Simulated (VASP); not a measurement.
# Re (P6_3/mmc) in VASP: notebook

Re is run at these levels: PBE; tasks: single point.

Program: VASP 6.6.1. These are calculated values, not measurements. Logs are shortened: lines on timing, memory, paths and dates and some standing lists are left out, and cuts for length are marked.

## Step 1: The cell of the first run

The structure is hexagonal, space group P6_3/mmc (No. 194). The conventional cell has a = 2.659 Å, b = 2.659 Å, c = 4.297 Å, α = 90.00°, β = 90.00°, γ = 120.00°. Within 3.5 Å of Re (site symmetry -6m2) lie 12 Re at 2.64 to 2.66 Å.

## Step 2: Single point, PBE (13.16 Å³/atom)

INCAR

```
PREC = Accurate
ENCUT = 520
EDIFF = 1E-6
ISMEAR = 0
SIGMA = 0.1
LREAL = False
LASPH = True
NELM = 80
ALGO = Normal
ISIF = 2
LWAVE = False
LCHARG = False
GGA = PE
NBANDS = 14
```

KPOINTS

```
Automatic mesh
0
Gamma
  18 18 10
```

POSCAR

```
Re
1.0
    2.6591298141      0.0000000000      0.0000000000
   -1.3295649070      2.3028739710      0.0000000000
    0.0000000000      0.0000000000      4.2970679270
Re
2
Direct
    0.3333333333      0.6666666667      0.2500000000
    0.6666666667      0.3333333333      0.7500000000
```

Potentials or basis: VASP PAW PBE potentials, release 64 (Re).

Run with:

```bash
> cat potpaw_PBE.64/Re/POTCAR > POTCAR
> mpirun -np 1 vasp_std > vasp.out
```

OUTCAR:

```text
PREC = Accurate
   ENCUT = 520
   EDIFF = 1E-6
   ISMEAR = 0
   LREAL = False
   LASPH = True
   NELM = 80
   ISIF = 2
   GGA = PE

 ion  position               nearest neighbor table
   1  0.333  0.667  0.250-   2 2.64   2 2.64   2 2.64   2 2.64   2 2.64   2 2.64
   2  0.667  0.333  0.750-   1 2.64   1 2.64   1 2.64   1 2.64   1 2.64   1 2.64

  LATTYP: Found a hexagonal cell.
 ALAT       =     2.6591298141
 C/A-ratio  =     1.6159677140

  Lattice vectors:

 A1 = (   2.6591298141,   0.0000000000,   0.0000000000)
 A2 = (  -1.3295649070,   2.3028739710,   0.0000000000)
 A3 = (   0.0000000000,   0.0000000000,   4.2970679270)

Analysis of symmetry for initial positions (statically):
=====================================================================
 Subroutine PRICEL returns:
 Original cell was already a primitive cell.

 Routine SETGRP: Setting up the symmetry group for a
 hexagonal supercell.

 Subroutine GETGRP returns: Found 24 space group operations
 (whereof 12 operations were pure point group operations)
 out of a pool of 24 trial point group operations.

The static configuration has the point symmetry D_3d.
 The point group associated with its full space group is D_6h.

Analysis of symmetry for dynamics (positions and initial velocities):
=====================================================================
 Subroutine PRICEL returns:
 Original cell was already a primitive cell.

 Routine SETGRP: Setting up the symmetry group for a
 hexagonal supercell.

 Subroutine GETGRP returns: Found 24 space group operations
 (whereof 12 operations were pure point group operations)
 out of a pool of 24 trial point group operations.

The dynamic configuration has the point symmetry D_3d.
 The point group associated with its full space group is D_6h.

 Subroutine INISYM returns: Found 24 space group operations
 (whereof 12 operations are pure point group operations),
 and found     1 'primitive' translations

----------------------------------------------------------------------------------------

                                     Primitive cell

  volume of cell :      26.3137

  direct lattice vectors                    reciprocal lattice vectors
     2.659129814  0.000000000  0.000000000     0.376062874  0.217120001  0.000000000
    -1.329564907  2.302873971  0.000000000     0.000000000  0.434240003  0.000000000
     0.000000000  0.000000000  4.297067927     0.000000000  0.000000000  0.232716824

[... 93 lines left out ...]
   PSTRESS=    0.0 pullay stress
   NELECT =      14.0000    total number of electrons
   NUPDOWN=      -1.0000    fix difference up-down
   EMIN   =  10.00;   EMAX   =-10.00  energy-range for DOS
   EFERMI =   0.00;   METHOD = LEGACY
   ISMEAR =     0;   SIGMA  =   0.10  broadening in eV -4-tet -1-fermi 0-gaus
   EFERMI_NEDOS =   21; number of points for ismear=-14 and -15
   IALGO  =     38    algorithm
   IMIX   =      4    mixing-type and parameters
     AMIX     =   0.40;   BMIX     =  1.00
     AMIX_MAG =   1.60;   BMIX_MAG =  1.00
  volume/ion in A,a.u.               =      13.16        88.79
  Fermi-wavevector in a.u.,A,eV,Ry     =   1.326550  2.506815 23.942637  1.759734
  Thomas-Fermi vector in A             =   2.455928
   LORBIT       =      0    0 simple, 1 ext, 2 COOP (PROOUT), +10 PAW based schemes
   GGA     = PE    functional components
   LHFCALC =     F    Hartree Fock is set to
   AEXX    =    0.0000 exact exchange contribution
   IVDW    =     0    specifies the selected vdW correction
   LEPSILON=     F    determine dielectric tensor
   LRPA    =     F    only Hartree local field effects (RPA)
 non-spin polarized calculation
 Gauss-broadening in eV      SIGMA  =   0.10
  energy-cutoff  :      520.00
  volume of cell :       26.31
 maximum number of plane-waves:       732
 NGX is ok and might be reduce to    20

 number of electron      13.9999999 magnetization

 Free energy of the ion-electron system (eV)
  ---------------------------------------------------
  ext. energy  EPLUGINS =         0.00000000
  ---------------------------------------------------
  free energy    TOTEN  =       -24.23586688 eV

  energy without entropy =      -24.22904494  energy(sigma->0) =      -24.23245591

 E-fermi :   9.3384     XC(G=0): -14.3550

 val. band max:        9.3358324148   @ k =   0.3889   0.2222   0.3000
 cond. band min:       9.3483412235   @ k =   0.3889  -0.0000   0.2000
 fundamental gap:      0.0125088087
 Fermi energy:         9.3384374908

 k-point     1 :       0.0000    0.0000    0.0000
  band No.  band energies     occupation
      1      -1.3009      2.00000
      2       1.8415      2.00000
      3       7.4292      2.00000
      4       7.4292      2.00000
      5       7.4346      2.00000
      6       8.4296      2.00000
      7       8.4296      2.00000
      8       9.5268      0.00772
      9       9.5268      0.00772
     10      10.2528      0.00000
     11      13.2399      0.00000
     12      13.2399      0.00000
     13      20.8980      0.00000
     14      23.6059      0.00000
[... 377 lines left out ...]
      1       2.9137      2.00000
      2       3.2262      2.00000
      3       3.3344      2.00000
      4       6.8540      2.00000
      5       6.9346      2.00000
      6       7.7773      2.00000
      7       8.6375      2.00000
      8      13.0878      0.00000
      9      13.8003      0.00000
     10      14.1590      0.00000
     11      16.0041      0.00000
     12      19.1021      0.00000
     13      20.8574      0.00000
     14      21.7068      0.00000

 [... further k-points ...]

------------------------ aborting loop because EDIFF is reached ----------------------------------------

  FORCE on cell =-STRESS in cart. coord.  units (eV):
  Direction    XX          YY          ZZ          XY          YZ          ZX
  --------------------------------------------------------------------------------------
  -------------------------------------------------------------------------------------
  Total       10.2569535     10.2569535     10.2440031      0.0000000      0.0000000      0.0000000
  in kB      624.5209923    624.5209923    623.7324747      0.0000000      0.0000000      0.0000000
  external PRESSURE =     624.2581531 kB  Pullay stress =       0.0000000 kB

 VOLUME and BASIS-vectors are now :
 -----------------------------------------------------------------------------
  energy-cutoff  :      520.00
  volume of cell :       26.31
      direct lattice vectors                 reciprocal lattice vectors
     2.659129814  0.000000000  0.000000000     0.376062874  0.217120001  0.000000000
    -1.329564907  2.302873971  0.000000000     0.000000000  0.434240003  0.000000000
     0.000000000  0.000000000  4.297067927     0.000000000  0.000000000  0.232716824

 POSITION                                       TOTAL-FORCE (eV/Angst)
 -----------------------------------------------------------------------------------
     -0.00000      1.53525      1.07427        -0.000000      0.000000      0.000000
      1.32956      0.76762      3.22280         0.000000     -0.000000      0.000000
 -----------------------------------------------------------------------------------
    total drift:                                0.000000     -0.000000     -0.000000

  FREE ENERGIE OF THE ION-ELECTRON SYSTEM (eV)
  ---------------------------------------------------
  free  energy   TOTEN  =       -24.2358668794 eV

  energy  without entropy=      -24.2290449448  energy(sigma->0) =      -24.23245591
```

OSZICAR:

```text
N       E                     dE             d eps       ncg     rms          rms(c)
DAV:   1     0.220994181556E+02    0.22099E+02   -0.69566E+03 12400   0.129E+03
DAV:   2    -0.244793521696E+02   -0.46579E+02   -0.41433E+02 10128   0.300E+02
DAV:   3    -0.254391477966E+02   -0.95980E+00   -0.93741E+00  9616   0.424E+01
DAV:   4    -0.254484082222E+02   -0.92604E-02   -0.92532E-02  9562   0.272E+00
DAV:   5    -0.254485829065E+02   -0.17468E-03   -0.17466E-03  9550   0.668E-01    0.529E+01
DAV:   6    -0.246043061012E+02    0.84428E+00   -0.44779E-01 10780   0.183E+01    0.252E+01
DAV:   7    -0.242443401330E+02    0.35997E+00   -0.45458E-01 10808   0.178E+01    0.358E-01
DAV:   8    -0.242368860900E+02    0.74540E-02   -0.57155E-03  9848   0.597E-01    0.186E-01
DAV:   9    -0.242358459563E+02    0.10401E-02   -0.49925E-04 10916   0.209E-01    0.415E-02
DAV:  10    -0.242358675901E+02   -0.21634E-04   -0.57887E-05 10192   0.804E-02    0.200E-02
DAV:  11    -0.242358668794E+02    0.71069E-06   -0.15589E-07  5974   0.144E-02
   1 F= -.24235867E+02 E0= -.24232456E+02  d E =-.682193E-02
```

It took 53 s on 1 thread of Intel Xeon 6975P-C (Granite Rapids), shared host; peak memory 0.19 GiB.

Results:

* Free energy: -24.2359 eV
* Pressure: 62.4 GPa
* Band gap on the k mesh: zero (bands 7 and 8 overlap by 3.92 eV)

Levels at points of the mesh, in eV from the Fermi level:
```tsv
k point	band 3	band 4	band 5	band 6	band 7	band 8	band 9	band 10	band 11	band 12
(0.00, 0.00, 0.00)	-1.91	-1.91	-1.90	-0.91	-0.91	0.19	0.19	0.91	3.90	3.90
(0.50, 0.00, 0.00)	-6.13	-2.32	-1.73	-1.55	-0.66	4.70	5.18	5.34	7.14	8.19
(0.00, 0.00, 0.50)	-2.72	-2.72	-2.05	-2.05	-2.05	-2.05	2.99	2.99	2.99	2.99
(0.50, 0.00, 0.50)	-4.81	-4.81	0.41	0.41	1.21	1.21	5.07	5.07	5.59	5.59
```

Caveat: the cell stands under pressure; spin-orbit coupling is left out, which moves the levels of the heavy elements.

## Step 3: Single point, PBE (13.61 Å³/atom)

This run uses another cell than the first one, of 13.61 Å³/atom.

INCAR

```
ALGO = Normal ; EDIFF = 1E-6
ENCUT = 520 ; GGA = PE
ISIF = 2 ; ISMEAR = 0
LASPH = True ; LCHARG = True
LELF = True ; LREAL = False
LVHAR = True ; LWAVE = False
NBANDS = 14 ; NELM = 60
PREC = Accurate ; SIGMA = 0.1
```

KPOINTS

```
k-points
0
Gamma
  18 18 10
```

POSCAR

```
Re
1.0
    2.6890101781      0.0000000000      0.0000000000
   -1.3445050890      2.3287511253      0.0000000000
    0.0000000000      0.0000000000      4.3453536306
Re
2
Direct
    0.3333333333      0.6666666667      0.2500000000
    0.6666666667      0.3333333333      0.7500000000
```

Potentials or basis: VASP PAW PBE potentials, release 64 (Re).

Run with:

```bash
> cat potpaw_PBE.64/Re/POTCAR > POTCAR
> mpirun -np 1 vasp_std > vasp.out
```

OUTCAR:

```text
EDIFF = 1E-6
   ENCUT = 520
   GGA = PE
   ISIF = 2
   ISMEAR = 0
   LASPH = True
   LREAL = False
   NELM = 60
   PREC = Accurate

 ion  position               nearest neighbor table
   1  0.333  0.667  0.250-   2 2.67   2 2.67   2 2.67   2 2.67   2 2.67   2 2.67
   2  0.667  0.333  0.750-   1 2.67   1 2.67   1 2.67   1 2.67   1 2.67   1 2.67

  LATTYP: Found a hexagonal cell.
 ALAT       =     2.6890101781
 C/A-ratio  =     1.6159677141

  Lattice vectors:

[... 597 lines left out ...]

------------------------ aborting loop because EDIFF is reached ----------------------------------------

  FORCE on cell =-STRESS in cart. coord.  units (eV):
  Direction    XX          YY          ZZ          XY          YZ          ZX
  --------------------------------------------------------------------------------------
  -------------------------------------------------------------------------------------
  Total        7.2379350      7.2379350      7.2279575      0.0000000      0.0000000      0.0000000
  in kB      426.1717031    426.1717031    425.5842251      0.0000000      0.0000000      0.0000000
  external PRESSURE =     425.9758771 kB  Pullay stress =       0.0000000 kB

 VOLUME and BASIS-vectors are now :
 -----------------------------------------------------------------------------
  energy-cutoff  :      520.00
  volume of cell :       27.21
      direct lattice vectors                 reciprocal lattice vectors
     2.689010178  0.000000000  0.000000000     0.371884052  0.214707357  0.000000000
    -1.344505089  2.328751125  0.000000000     0.000000000  0.429414715  0.000000000
     0.000000000  0.000000000  4.345353631     0.000000000  0.000000000  0.230130867

 POSITION                                       TOTAL-FORCE (eV/Angst)
 -----------------------------------------------------------------------------------
     -0.00000      1.55250      1.08634        -0.000000      0.000000      0.000000
      1.34451      0.77625      3.25902         0.000000      0.000000      0.000000
 -----------------------------------------------------------------------------------
    total drift:                               -0.000000      0.000000     -0.000000

  FREE ENERGIE OF THE ION-ELECTRON SYSTEM (eV)
  ---------------------------------------------------
  free  energy   TOTEN  =       -24.5289323214 eV

  energy  without entropy=      -24.5215855396  energy(sigma->0) =      -24.52525893
```

OSZICAR:

```text
N       E                     dE             d eps       ncg     rms          rms(c)
DAV:   1     0.216929160279E+02    0.21693E+02   -0.68514E+03 12424   0.128E+03
DAV:   2    -0.247637271496E+02   -0.46457E+02   -0.41156E+02 10154   0.298E+02
DAV:   3    -0.257792634012E+02   -0.10155E+01   -0.99353E+00  9584   0.444E+01
DAV:   4    -0.257892972108E+02   -0.10034E-01   -0.10026E-01  9550   0.284E+00
DAV:   5    -0.257894808187E+02   -0.18361E-03   -0.18359E-03  9564   0.710E-01    0.497E+01
DAV:   6    -0.248970757418E+02    0.89241E+00   -0.53910E-01 10748   0.203E+01    0.227E+01
DAV:   7    -0.245390695934E+02    0.35801E+00   -0.48737E-01 10814   0.187E+01    0.410E-01
DAV:   8    -0.245298687169E+02    0.92009E-02   -0.62123E-03  9256   0.587E-01    0.141E-01
DAV:   9    -0.245289136499E+02    0.95507E-03   -0.47589E-04 11276   0.221E-01    0.409E-02
DAV:  10    -0.245289314740E+02   -0.17824E-04   -0.51484E-05  9978   0.664E-02    0.149E-02
DAV:  11    -0.245289326496E+02   -0.11755E-05   -0.17196E-07  6060   0.147E-02    0.278E-03
DAV:  12    -0.245289323214E+02    0.32820E-06   -0.12630E-07  4830   0.951E-03
   1 F= -.24528932E+02 E0= -.24525259E+02  d E =-.734678E-02
```

stdout:

```text
POSCAR found type information on POSCAR Re
 POSCAR found :  1 types and       2 ions
 scaLAPACK will be used
 LDA part: xc-table for (Slater+PW92), standard interpolation
 POSCAR, INCAR and KPOINTS ok, starting setup
 FFT: planning ... GRIDC
 FFT: planning ... GRID_SOFT
 FFT: planning ... GRID
 WAVECAR not read
 entering main loop
```

Wall time 54 s (1 thread of Intel Xeon 6975P-C (Granite Rapids), shared host); peak memory 0.19 GiB.

Results:

* Free energy: -24.5289 eV
* Pressure: 42.6 GPa
* Band gap on the k mesh: zero (bands 7 and 8 overlap by 3.67 eV)

Caveat: the cell stands under pressure; spin-orbit coupling is left out, which moves the levels of the heavy elements.
